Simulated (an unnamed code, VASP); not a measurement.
## CdTe: VASP beside the unnamed code

```xyz
8
Lattice="4.6792 0.0000 0.0000 0.0000 4.6792 0.0000 0.0000 0.0000 26.5804" Properties=species:S:1:pos:R:3 pbc="T T T"
Te    0.0000    2.3396    7.5000
Te    2.3396    0.0000   10.8087
Te    0.0000    2.3396   14.1174
Te    2.3396    0.0000   17.4261
Cd    2.3396    2.3396    9.1543
Cd    0.0000    0.0000   12.4630
Cd    2.3396    2.3396   15.7717
Cd    0.0000    0.0000   19.0804
```

Alike in both runs: task single point; functional PBE; k mesh 8 × 8 × 1; occupations gaussian, width 0.05 eV; no spin polarisation.

```csv
,VASP,unnamed code
version,VASP 6.6.1,unnamed code
potentials or method,"VASP PAW PBE potentials, release 64 (Te, Cd)","scalar-relativistic, plane waves, PAW"
plane-wave cutoff (eV),520,420
valence electrons in the cell,72,144
```

|  | VASP | unnamed code | unnamed code less VASP |
| --- | --- | --- | --- |
| gap on the k mesh at the Fermi level (eV) | none | none | - |
| rms of the force components (eV/Å) | 0.174 | 0.175 | +0.0011 |

A gap of «none» marks a metal or a gap that the smearing closes. VASP's potentials hold 72 valence electrons a cell and the unnamed code's 144, so a difference there can come from the potentials and not from the codes. The unnamed code's warnings: xc potential rough in thin density.

Spin-orbit coupling is off throughout.

Time and hardware:

|  | VASP | unnamed code |
| --- | --- | --- |
| wall time | not given | 150 s |
| run on | 1 core | 1 thread |
| processor | Intel Xeon Platinum 8259CL (Skylake/Cascade Lake) | Arm Neoverse V2 |
| launch command | `mpirun -np 1 vasp_std > vasp.out` | `dft run input.yaml --threads 1 --pin off --max-ram 2560MiB --backend cpu --events-out ev --progress --plain --runs-dir out` |

Each run was timed once on a shared host, so it is rough. A time includes anything else that the run computed. The unnamed code was a development build. These times show the scale of the cost.
